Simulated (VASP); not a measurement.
Wanted: the native input for a VASP 6.6.1 run.

```
Task                   : single point
Functional             : PBEsol
Potentials or basis    : VASP PAW PBE potentials, release 64 (Cr_pv, Sr_sv, O)
Cutoff                 : 520 eV
k mesh                 : 3 × 3 × 3
Occupations            : gaussian, width 0.05 eV
Spin                   : collinear spin, ferromagnetic start
Starting moments       : [4.0, 0.0, 0.0, 0.0, 0.0, 0.0, 0.0, 0.0, 0.0, 0.0, 0.0, 0.0, 0.0, 0.0, 0.0, 0.0] μB
Hubbard terms          : Cr d U = 3.0 eV
Dipole correction      : no
Further INCAR settings : LREAL = Auto; ALGO = Normal; EDIFF = 1e-07; NBANDS = 83
```

The structure of Sr7CrO8 lies in POSCAR:

```
Sr7CrO8
1.0
    0.0000000000      5.1613200000      5.1613200000
    5.1613200000      0.0000000000      5.1613200000
    5.1613200000      5.1613200000      0.0000000000
Cr Sr O
1 7 8
Direct
    0.0000000000      0.0000000000      0.0000000000
    0.0000000000      0.0000000000      0.5000000000
    0.0000000000      0.5000000000      0.0000000000
    0.0000000000      0.5000000000      0.5000000000
    0.5000000000      0.0000000000      0.0000000000
    0.5000000000      0.0000000000      0.5000000000
    0.5000000000      0.5000000000      0.0000000000
    0.5000000000      0.5000000000      0.5000000000
    0.2500000000      0.2500000000      0.2500000000
    0.2452790934      0.2452790934      0.7547209066
    0.2452790934      0.7547209066      0.2452790934
    0.2452790934      0.7547209066      0.7547209066
    0.7547209066      0.2452790934      0.2452790934
    0.7547209066      0.2452790934      0.7547209066
    0.7547209066      0.7547209066      0.2452790934
    0.7500000000      0.7500000000      0.7500000000
```

One way to write it, as run:

INCAR

```
  PREC = Accurate
  ENCUT = 520
  EDIFF = 1E-7
  ISMEAR = 0
  SIGMA = 0.05
  LREAL = Auto
  LASPH = True
  NELM = 150
  ALGO = Normal
  ISIF = 2
  LWAVE = False
  LCHARG = True
  ISPIN = 2
  MAGMOM = 4 0 0 0 0 0 0 0 0 0 0 0 0 0 0 0
  LORBIT = 11
  LMAXMIX = 4
  LDAU = True
  LDAUTYPE = 2
  LDAUL = 2 -1 -1
  LDAUU = 3 0 0
  LDAUJ = 0 0 0
  LDAUPRINT = 1
  GGA = PS
  LELF = True
  LVHAR = True
  NBANDS = 83
```

KPOINTS

```
regular mesh
0
Gamma
  3 3 3
```

Potentials or basis: VASP PAW PBE potentials, release 64 (Cr_pv, Sr_sv, O).

Launch:

```bash
$ cat potpaw_PBE.64/Cr_pv/POTCAR potpaw_PBE.64/Sr_sv/POTCAR potpaw_PBE.64/O/POTCAR > POTCAR
$ mpirun -np 1 vasp_std > vasp.out
```

It gave:

```json
{"Pressure": "-5.5 GPa", "Largest force": "0.063 eV/Å", "Band gap on the k mesh": "zero (filled and empty bands overlap)", "Net moment": "-4.00 μB per cell", "Site moments": "Cr -3.86; Sr -0.00; O -0.00, +0.03 (each value once) μB", "Valence electrons inside the program's atomic spheres": "Cr 10.27; Sr 8.04, 8.01 (each value once); O 4.95, 4.92 (each value once)"}
```

Caveat: the cell stands under tension; the PAW data sets were made with another functional, which shifts forces and pressure a little; a cell with one magnetic atom can't hold antiferromagnetic order, which such compounds often take.

Run time: 25 min on 1 thread of Intel(R) Xeon(R) Platinum 8259CL CPU @ 2.50GHz (Skylake/Cascade Lake), on a shared host, peak memory 0.6 GiB.
